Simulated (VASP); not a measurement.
Here is a VASP 6.6.1 calculation.

INCAR

```
SYSTEM = Sn5Se4S6
  PREC = Accurate
  ENCUT = 520
  EDIFF = 1E-6
  ISMEAR = 0
  SIGMA = 0.02
  LREAL = Auto
  LASPH = .True.
  NELM = 80
  ALGO = Normal
  ISIF = 2
  LWAVE = .False.
  LCHARG = .True.
  GGA = PE
  IVDW = 12
  LELF = .True.
  LVHAR = .True.
  NBANDS = 78
```

File KPOINTS:

```
Automatic mesh
0
Gamma
  2 2 2
  0 0 0
```

POSCAR

```
Sn5Se4S6
1.0
   -0.0008873629      0.0107901178     -5.9118913744
    0.0001421030     -6.4702810921      0.0116516548
   -9.3422955911      3.2353445755     -0.0072198577
Sn Se S
5 4 6
Direct
    0.0012727608      0.8031376134      0.5998830557
    0.0029240850      0.4037263921      0.8029902847
    0.0019434079      0.6021570791      0.1972068353
    0.0054542149      0.1936840910      0.4001805640
    0.0047406677     -0.0026234106     -0.0002723593
    0.7306511402      0.4652873163      0.6009310645
    0.7282669688      0.0661275344      0.8001171716
    0.7314956849      0.2645094947      0.1996898589
    0.2764145364      0.5351466943      0.3997507170
    0.7566867379      0.8655641039      0.3975537130
    0.7549080822      0.6678750408      0.0019782407
    0.2506699530      0.1345263666      0.6020140273
    0.2509333816      0.3334424692      0.9979484256
    0.2531064903      0.9322632620      0.1982009675
    0.2505318886      0.7351759528      0.8018274335
```

Potentials or basis: VASP PAW PBE potentials, release 64 (Sn_d, Se, S).

Launch:

```sh
$ cat potpaw_PBE.64/Sn_d/POTCAR potpaw_PBE.64/Se/POTCAR potpaw_PBE.64/S/POTCAR > POTCAR
$ mpirun -np 1 vasp_std > vasp.out
```

(1) What does it give for the pressure?

(2) Estimate the dispersion energy per atom.

(3) Estimate the band gap on the k mesh.

Results:

(1) -0.1 GPa.

(2) -0.342 eV.

(3) 0.99 eV (least direct gap 1.29 eV).

Caveat: the k points lie up to 0.53 Å⁻¹ apart; spin-orbit coupling is left out, which moves the levels of the heavy elements.

Timing: the PBE+D3(BJ) single point behind this (15 atoms in its input) took 5 min on one MPI rank of Intel Xeon Platinum 8259CL (Skylake/Cascade Lake). The host was shared with other jobs.
